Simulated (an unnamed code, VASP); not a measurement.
One calculation of GaP, two programs

Contents of POSCAR:

```
GaP
1.0
    0.0526952480      2.7235865497      2.7235865497
    2.7235865497      0.0526952480      2.7235865497
    2.7235865497      2.7235865497      0.0526952480
Ga P
1 1
Direct
    0.0013733777      0.0013733777      0.0013733777
    0.2486266223      0.2486266223      0.2486266223
```

INCAR.step1

```
PREC = Accurate ; ENCUT = 520
ISMEAR = 0 ; SIGMA = 0.01
LREAL = False ; LASPH = True
NELM = 150 ; MAGMOM = 0 0 0 0 0 0
LSORBIT = True ; GGA_COMPAT = False
NBANDS = 30 ; GGA = PE
ALGO = Normal ; EDIFF = 1E-4
LWAVE = True ; LCHARG = False
```

File INCAR.step2:

```
PREC = Accurate ; ENCUT = 520
EDIFF = 1E-7 ; ISMEAR = 0
SIGMA = 0.01 ; LREAL = False
LASPH = True ; NELM = 150
ALGO = Normal ; ISIF = 2
LWAVE = False ; LCHARG = False
MAGMOM = 0 0 0 0 0 0 ; LORBIT = 11
LSORBIT = True ; GGA_COMPAT = False
LORBMOM = True ; METAGGA = R2SCAN
LMIXTAU = True ; NBANDS = 30
ISTART = 1
```

File KPOINTS:

```
regular mesh
0
Gamma
  8 8 8
```

Input for the unnamed code:

```yaml
crystal:
  lattice:
    - [0.052695248, 2.7235865497, 2.7235865497]
    - [2.7235865497, 0.052695248, 2.7235865497]
    - [2.7235865497, 2.7235865497, 0.052695248]
  atoms:
    - { symbol: Ga, position: [0.0013733777, 0.0013733777, 0.0013733777] }
    - { symbol: P, position: [0.2486266223, 0.2486266223, 0.2486266223] }
kpoints:
  mp_grid: { grid: [8, 8, 8] }
  band_path:
    path:
      - [0.0, 0.0, 0.0]
      - [-0.5, -0.5, 0.0]
      - [-0.375, -0.375, 0.25]
      - [-0.375, 0.0, 0.375]
      - [0.0, 0.0, 0.5]
      - [-0.5, -0.25, 0.25]
      - [0.0, 0.447917, 0.447917]
    npoints: 1
hamiltonian:
  xc: r2scan
scf:
  occupations: { method: fixed }
  n_extra_bands: 8
magnetization:
  noncollinear: true
  spin_orbit: true
output:
  forces: true
  stress: true
  eigenvalues: true
```

Change from the starting cell: epitaxial_111 strain -2.0%.

Alike in both runs: task single point; functional r2SCAN; k mesh 8 × 8 × 8; non-collinear spin, spin-orbit coupling.

|  | VASP | unnamed code |
| --- | --- | --- |
| version | VASP 6.6.1 | unnamed code |
| potentials or method | VASP PAW PBE potentials, release 64 (Ga_d, P) | plane waves, PAW |
| plane-wave cutoff (eV) | 520 | 500 |
| occupations | gaussian, width 0.01 eV | fixed |
| valence electrons in the cell | 18 | 18 |

|  | VASP | unnamed code | unnamed code less VASP |
| --- | --- | --- | --- |
| pressure (GPa) | 3.0 | 3.0 | +0.03 |
| traceless stress, the component that is largest in VASP (GPa) | -1.50 | -1.50 | +0.005 |

VASP's potentials were made for PBE, not for r2SCAN.

Run times:

|  | unnamed code | VASP |
| --- | --- | --- |
| wall time | 11 s | not given |
| run on | 2 threads | 1 core |
| processor | AMD EPYC 7R13 (Zen 3) | AMD EPYC 7R43 (Zen 3) |
| GPUs | 1 NVIDIA H100 GPU | none |
| launch command | not recorded | `mpirun -np 1 vasp_ncl > vasp.out` |

Each run was timed once on a host shared with other jobs, which can slow it. A time includes anything else that the run computed. The unnamed code was a development build. These times show the scale of the cost.
